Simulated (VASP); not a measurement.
A run of VASP 6.6.1:

The input INCAR:

```
SYSTEM = Rb2ZrH4
PREC = Accurate
ENCUT = 500
EDIFF = 1E-7
ISMEAR = 0
SIGMA = 0.15
LREAL = .False.
LASPH = .True.
NELM = 120
ALGO = Normal
ISIF = 3
LWAVE = .False.
LCHARG = .False.
GGA = PE
IBRION = 2
NSW = 36
EDIFFG = -0.08
GGA_COMPAT = .False.
NELMIN = 4
```

Contents of KPOINTS:

```
regular mesh
0
Gamma
  3 3 3
  0 0 0
```

Contents of POSCAR:

```
Rb2ZrH4
1.0
    0.0000000000      4.0667458300      4.0667458300
    4.0667458300      0.0000000000      4.0667458300
    4.0667458300      4.0667458300      0.0000000000
Rb Zr H
2 1 4
Direct
    0.5000000000      0.5000000000      0.5000000000
    0.2500000000      0.2500000000      0.2500000000
    0.7500000000      0.7500000000      0.7500000000
    0.8671582400      0.8671582400      0.8671582400
    0.8671582400      0.8671582400      0.3985252900
    0.8671582400      0.3985252900      0.8671582400
    0.3985252900      0.8671582400      0.8671582400
```

Potentials or basis: VASP PAW PBE potentials, release 64 (Rb_sv, Zr_sv, H).

Command:

```console
$ cat potpaw_PBE.64/Rb_sv/POTCAR potpaw_PBE.64/Zr_sv/POTCAR potpaw_PBE.64/H/POTCAR > POTCAR
$ mpirun -np 1 vasp_std > vasp.out
```

Hardware: 1 thread of AMD EPYC (Zen 3), with other jobs on the host.

Question: How long does it take, and how much memory?

Answer: It took 2.9 min on 1 thread of AMD EPYC (Zen 3) (shared host), peak memory 0.23 GiB. Counts: scf iterations 108, k points 4, ion steps 9.
